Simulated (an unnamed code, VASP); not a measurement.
Two plane-wave programs on TiSi6Mo

```xyz
8
Lattice="3.6500 0.0000 0.0000 0.0000 1.8500 8.7000 0.0000 -1.8500 8.7000" Properties=species:S:1:pos:R:3 pbc="T T T"
Ti    0.0000    0.0000    1.4442
Si    0.0000    0.0000   11.8668
Si    0.0000    0.0000   14.2332
Si    1.8250    0.0000    5.5332
Si    1.8250    0.0000    3.1668
Si    0.0000    0.0000    7.9170
Si    1.8250    0.0000    9.4830
Mo    1.8250    0.0000   15.9558
```

Alike in both runs: task relaxation of cell and atoms; functional PBE; k mesh 5 × 5 × 5; occupations gaussian, width 0.2 eV; no spin polarisation.

|  | VASP | unnamed code |
| --- | --- | --- |
| version | VASP 6.6.1 | unnamed code |
| potentials or method | VASP PAW PBE potentials, release 64 (Ti_sv, Si, Mo_sv) | scalar-relativistic, plane waves, PAW |
| plane-wave cutoff (eV) | 600 | 420 |
| valence electrons in the cell | 50 | 50 |

The unnamed code gave:

```
gap on the k mesh at the Fermi level, each at its own relaxed structure (eV)  : none
relaxed volume (Å³/atom)                                                      : 14.67
relaxed length of the cell vector where the two differ most in proportion (Å) : 3.892
```

Question: Which values does VASP return?

Answer: gap on the k mesh at the Fermi level, each at its own relaxed structure (eV): none; relaxed volume (Å³/atom): 14.67; relaxed length of the cell vector where the two differ most in proportion (Å): 3.900.

A gap of «none» marks a metal or a gap that the smearing closes.

How long it took:

- unnamed code: 133 s of wall time on 1 thread of an Intel Xeon at 2.7 GHz, started by `dft run input.yaml --threads 1 --pin off --max-ram 2560MiB --backend cpu --events-out ev --progress --plain --runs-dir out`.

Each time is that of a single run on a host shared with other jobs, which can slow it. The unnamed code's time covers its whole relaxation, of 11 steps. The unnamed code was a development build. These times show the scale of the cost.
